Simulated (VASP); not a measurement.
# Tb3YPb (P-6m2) in VASP: relaxation of cell and atoms with PBE

Aim: the relaxation of cell and atoms of Tb3YPb with PBE.

Everything below comes from runs of VASP 6.6.1. Logs are shortened: lines on timing, memory, paths and dates and some standing lists are left out, and cuts for length are marked.

## (1) The cell of the first run

It takes space group P-6m2 (No. 187, hexagonal). The conventional cell has a = 5.074 Å, b = 5.074 Å, c = 6.874 Å, α = 90.00°, β = 90.00°, γ = 120.00°. Within 3.9 Å of Tb (site symmetry -6m2) lie 3 Pb at 2.93 Å and 2 Tb at 3.44 Å. Within 3.9 Å of Tb (site symmetry -6m2) lie 5 Tb at 2.93 to 3.44 Å and 3 Y at 2.93 Å. Tb (site symmetry -6m2) has 3 Tb at 2.93 Å and 3 Y at 2.93 Å within 3.9 Å. Y (site symmetry -6m2) has 6 Tb at 2.93 Å and 2 Pb at 3.44 Å within 3.9 Å. Pb (site symmetry -6m2) has 3 Tb at 2.93 Å and 2 Y at 3.44 Å within 3.9 Å.

The cell was generated, and may not be a known phase.

## (2) Relaxation of cell and atoms, PBE

Input file INCAR:

```
PREC = Accurate
ENCUT = 500
EDIFF = 1E-7
ISMEAR = 0
SIGMA = 0.2
LREAL = F
LASPH = T
NELM = 200
ALGO = Normal
ISIF = 3
LWAVE = F
LCHARG = F
GGA = PE
IBRION = 2
NSW = 36
EDIFFG = -0.08
GGA_COMPAT = F
NELMIN = 4
LMAXMIX = 6
```

Input file KPOINTS:

```
Automatic mesh
0
Gamma
  4 4 3
```

Input file POSCAR:

```
Tb3YPb
1.0
    5.0744121700      0.0000000000      0.0000000000
   -2.5372060900      4.3945698500      0.0000000000
    0.0000000000      0.0000000000      6.8744255800
Tb Y Pb
3 1 1
Direct
    0.3333333300      0.6666666700      0.0000000000
    0.3333333300      0.6666666700      0.5000000000
    0.6666666700      0.3333333300      0.5000000000
    0.0000000000      0.0000000000      0.5000000000
    0.0000000000      0.0000000000      0.0000000000
```

Potentials or basis: VASP PAW PBE potentials, release 64 (Tb_3, Y_sv, Pb_d), 4f in core.

Launch:

```
> cat potpaw_PBE.64/Tb_3/POTCAR potpaw_PBE.64/Y_sv/POTCAR potpaw_PBE.64/Pb_d/POTCAR > POTCAR
> mpirun -np 1 vasp_std > vasp.out
```

OUTCAR:

```text
PREC = Accurate
   ENCUT = 500
   EDIFF = 1E-7
   ISMEAR = 0
   LREAL = F
   LASPH = T
   NELM = 200
   ISIF = 3
   GGA = PE
   IBRION = 2
   NSW = 36
   EDIFFG = -0.08
   NELMIN = 4

 ion  position               nearest neighbor table
   1  0.333  0.667  0.000-   5 2.93   5 2.93   5 2.93   2 3.44   2 3.44
   2  0.333  0.667  0.500-   3 2.93   3 2.93   4 2.93   4 2.93   4 2.93   3 2.93   1 3.44   1 3.44

   3  0.667  0.333  0.500-   2 2.93   2 2.93   4 2.93   4 2.93   4 2.93   2 2.93
   4  0.000  0.000  0.500-   2 2.93   3 2.93   3 2.93   2 2.93   3 2.93   2 2.93   5 3.44   5 3.44

   5  0.000  0.000  0.000-   1 2.93   1 2.93   1 2.93   4 3.44   4 3.44

  LATTYP: Found a hexagonal cell.
 ALAT       =     5.0744121700
 C/A-ratio  =     1.3547235324

  Lattice vectors:

 A1 = (   5.0744121700,   0.0000000000,   0.0000000000)
 A2 = (  -2.5372060900,   4.3945698500,   0.0000000000)
 A3 = (   0.0000000000,   0.0000000000,   6.8744255800)

Analysis of symmetry for initial positions (statically):
=====================================================================
 Subroutine PRICEL returns:
 Original cell was already a primitive cell.

 Routine SETGRP: Setting up the symmetry group for a
 hexagonal supercell.

 Subroutine GETGRP returns: Found 12 space group operations
 (whereof 12 operations were pure point group operations)
 out of a pool of 24 trial point group operations.

The static configuration has the point symmetry D_3h.

Analysis of symmetry for dynamics (positions and initial velocities):
=====================================================================
 Subroutine PRICEL returns:
 Original cell was already a primitive cell.

 Routine SETGRP: Setting up the symmetry group for a
 hexagonal supercell.

 Subroutine GETGRP returns: Found 12 space group operations
 (whereof 12 operations were pure point group operations)
 out of a pool of 24 trial point group operations.

The dynamic configuration has the point symmetry D_3h.

 Subroutine INISYM returns: Found 12 space group operations
 (whereof 12 operations are pure point group operations),
 and found     1 'primitive' translations

----------------------------------------------------------------------------------------

                                     Primitive cell

  volume of cell :     153.2987

[... 59 lines left out ...]
   k-points           NKPTS =      8   k-points in BZ     NKDIM =      8   number of bands    NBANDS=     31
   number of dos      NEDOS =    301   number of ions     NIONS =      5
   total plane-waves  NPLWV =  80000
   dimension x,y,z NGX =    40 NGY =   40 NGZ =   50
   dimension x,y,z NGXF=    80 NGYF=   80 NGZF=  100
   ions per type =               3   1   1
   NGX,Y,Z   is equivalent  to a cutoff of  13.10, 13.10, 12.09 a.u.
   NGXF,Y,Z  is equivalent  to a cutoff of  26.21, 26.21, 24.18 a.u.
 SYSTEM =  unknown system
   PREC   = accura    normal or accurate (medium, high low for compatibility)
   ISTART =      0    job   : 0-new  1-cont  2-samecut
   ICHARG =      2    charge: 1-file 2-atom 10-const
   ISPIN  =      1    spin polarized calculation?
   LNONCOLLINEAR =      F non collinear calculations
   LSORBIT =      F    spin-orbit coupling
   LASPH  =      T    aspherical Exc in radial PAW
   ENCUT  =  500.0 eV  36.75 Ry    6.06 a.u.   9.25  9.25 12.53*2*pi/ulx,y,z
   NELM   =    200;   NELMIN=  4; NELMDL= -5     # of ELM steps
   EDIFF  = 0.1E-06   stopping-criterion for ELM
   LREAL  =      F    real-space projection
   EDIFFG = -.8E-01   stopping-criterion for IOM
   NSW    =     36    number of steps for IOM
   IBRION =      2    ionic relax: 0-MD 1-quasi-New 2-CG
   NFREE  =      1    steps in history (QN), initial steepest desc. (CG)
   ISIF   =      3    stress and relaxation
   ISYM   =      2    0-nonsym 1-usesym 2-fastsym
   POTIM  = 0.5000    time-step for ionic-motion
   TEBEG  =    0.0;   TEEND  =   0.0 temperature during run
   PSTRESS=    0.0 pullay stress
   NELECT =      52.0000    total number of electrons
   NUPDOWN=      -1.0000    fix difference up-down
   EMIN   =  10.00;   EMAX   =-10.00  energy-range for DOS
   EFERMI =   0.00;   METHOD = LEGACY
   ISMEAR =     0;   SIGMA  =   0.20  broadening in eV -4-tet -1-fermi 0-gaus
   EFERMI_NEDOS =   21; number of points for ismear=-14 and -15
   IALGO  =     38    algorithm
   IMIX   =      4    mixing-type and parameters
     AMIX     =   0.40;   BMIX     =  1.00
     AMIX_MAG =   1.60;   BMIX_MAG =  1.00
  volume/ion in A,a.u.               =      30.66       206.90
  Fermi-wavevector in a.u.,A,eV,Ry     =   1.141729  2.157555 17.735814  1.303546
  Thomas-Fermi vector in A             =   2.278429
   LORBIT       =      0    0 simple, 1 ext, 2 COOP (PROOUT), +10 PAW based schemes
   GGA     = PE    functional components
   LHFCALC =     F    Hartree Fock is set to
   AEXX    =    0.0000 exact exchange contribution
   IVDW    =     0    specifies the selected vdW correction
   LEPSILON=     F    determine dielectric tensor
   LRPA    =     F    only Hartree local field effects (RPA)
 conjugate gradient relaxation of ions
 non-spin polarized calculation
 Gauss-broadening in eV      SIGMA  =   0.20
  energy-cutoff  :      500.00
  volume of cell :      153.30
 maximum number of plane-waves:      3937
 NGX is ok and might be reduce to    40

--------------------------------------- Ionic step        1  -------------------------------------------

 number of electron      51.9999997 magnetization

 Free energy of the ion-electron system (eV)
  ---------------------------------------------------
  ext. energy  EPLUGINS =         0.00000000
  ---------------------------------------------------
  free energy    TOTEN  =       -19.92598454 eV

  energy without entropy =      -19.82402134  energy(sigma->0) =      -19.87500294

 E-fermi :   3.7982     XC(G=0):  -9.7550

 val. band max:        3.7623676198   @ k =   0.2500  -0.0000   0.3333
 cond. band min:       3.9522009668   @ k =   0.5000  -0.0000   0.0000
 fundamental gap:      0.1898333469
 Fermi energy:         3.7982047909

 k-point     1 :       0.0000    0.0000    0.0000
  band No.  band energies     occupation
      1     -38.2693      2.00000
      2     -19.2605      2.00000
      3     -19.2605      2.00000
      4     -19.2260      2.00000
      5     -19.2260      2.00000
      6     -19.2187      2.00000
[... 494 lines left out ...]
--------------------------------------- Ionic step        7  -------------------------------------------

 number of electron      51.9999999 magnetization

 Free energy of the ion-electron system (eV)
  ---------------------------------------------------
  ext. energy  EPLUGINS =         0.00000000
  ---------------------------------------------------
  free energy    TOTEN  =       -22.01035665 eV

  energy without entropy =      -21.84196862  energy(sigma->0) =      -21.92616263

 E-fermi :   3.1652     XC(G=0):  -9.1939

 val. band max:        3.1466152677   @ k =   0.5000  -0.0000   0.0000
 cond. band min:       3.1787412179   @ k =   0.2500   0.2500   0.3333
 fundamental gap:      0.0321259502
 Fermi energy:         3.1651670237

 k-point     1 :       0.0000    0.0000    0.0000
  band No.  band energies     occupation
      1     -39.3014      2.00000
      2     -20.3300      2.00000
      3     -20.0784      2.00000
      4     -20.0784      2.00000
      5     -19.9578      2.00000
      6     -19.9578      2.00000
[... 293 lines left out ...]
  FREE ENERGIE OF THE ION-ELECTRON SYSTEM (eV)
  ---------------------------------------------------
  free  energy   TOTEN  =       -22.0103566489 eV

  energy  without entropy=      -21.8419686200  energy(sigma->0) =      -21.92616263

 reached required accuracy - stopping structural energy minimisation
```

OSZICAR:

```text
N       E                     dE             d eps       ncg     rms          rms(c)
DAV:   1     0.382647534290E+03    0.38265E+03   -0.24195E+04   496   0.156E+03
DAV:   2     0.135397492441E+02   -0.36911E+03   -0.36359E+03   496   0.449E+02
DAV:   3    -0.198084891227E+02   -0.33348E+02   -0.32622E+02   824   0.109E+02
[... 87 lines left out ...]
DAV:   7    -0.220103566543E+02   -0.11172E-04   -0.28599E-05   682   0.285E-02    0.192E-02
DAV:   8    -0.220103568684E+02   -0.21415E-06   -0.44526E-06   788   0.122E-02    0.705E-03
DAV:   9    -0.220103564098E+02    0.45860E-06   -0.64066E-07   557   0.430E-03    0.278E-03
DAV:  10    -0.220103566358E+02   -0.22601E-06   -0.10203E-07   374   0.255E-03    0.102E-03
DAV:  11    -0.220103566489E+02   -0.13061E-07   -0.46977E-08   283   0.151E-03
   7 F= -.22010357E+02 E0= -.21926163E+02  d E =-.197602E-02
```

Wall time 6.8 min (1 thread of Intel Xeon 6975P-C (Granite Rapids), shared host); peak memory 0.3 GiB.

Results:

```yaml
Free_energy: -22.0104 eV
Relaxed_volume: 35.50 Å³/atom
Relaxed_cell: a = 5.737 Å, b = 5.737 Å, c = 6.229 Å, α = 90.00°, β = 90.00°, γ = 120.00°
Space_group_after_relaxing_to_0.1_Å: P-6m2 (No. 187)
Energy_gained_by_relaxing: 416.9 meV/atom
Ionic_steps: 7
Pressure_after_relaxing: 0.0 GPa
Band_gap_on_the_k_mesh: zero (bands 26 and 27 overlap by 0.46 eV)
```

The path:
| step | energy change (eV) | largest force (eV/Å) | pressure (GPa) | volume (Å³) |
| --- | --- | --- | --- | --- |
| 1 | 0.0000 | 0.0000 | 8.37 | 153.30 |
| 2 | -2.0106 | 0.0000 | -1.65 | 189.10 |
| 3 | -2.0144 | 0.0000 | -1.30 | 186.55 |
| 4 | -2.0150 | 0.0000 | -1.39 | 187.22 |
| 5 | -2.0812 | 0.0000 | -0.40 | 179.88 |
| 6 | -2.0824 | 0.0000 | -0.24 | 178.83 |
| 7 | -2.0844 | 0.0000 | -0.02 | 177.51 |

Final structure:
```xyz
5
Lattice="5.7365 0.0000 0.0000 -2.8683 4.9680 0.0000 0.0000 0.0000 6.2287" Properties=species:S:1:pos:R:3 pbc="T T T"
Tb    0.0000    3.3120    0.0000
Tb    0.0000    3.3120    3.1143
Tb    2.8683    1.6560    3.1143
Y     0.0000    0.0000    3.1143
Pb    5.7365    0.0000    6.2287
```

Levels at points of the mesh, in eV from the Fermi level:
| k point | band 24 | band 25 | band 26 | band 27 | band 28 | band 29 |
| --- | --- | --- | --- | --- | --- | --- |
| (0.00, 0.00, 0.00) | -0.88 | -0.42 | -0.42 | 0.69 | 0.69 | 0.75 |
| (0.50, 0.00, 0.00) | -1.05 | -0.66 | -0.30 | -0.02 | 0.02 | 0.44 |

Caveat: the volume moved by over 15 % at a fixed basis, so the end points are rough; spin-orbit coupling is left out, which moves the levels of the heavy elements; the 4f electrons are frozen in the core, so they carry no moment and show no levels. Spin polarisation is off, so any magnetic state and its effect on volume and gap are missing.

The gap in the log of VASP goes by the Fermi energy; the results here count the filled bands.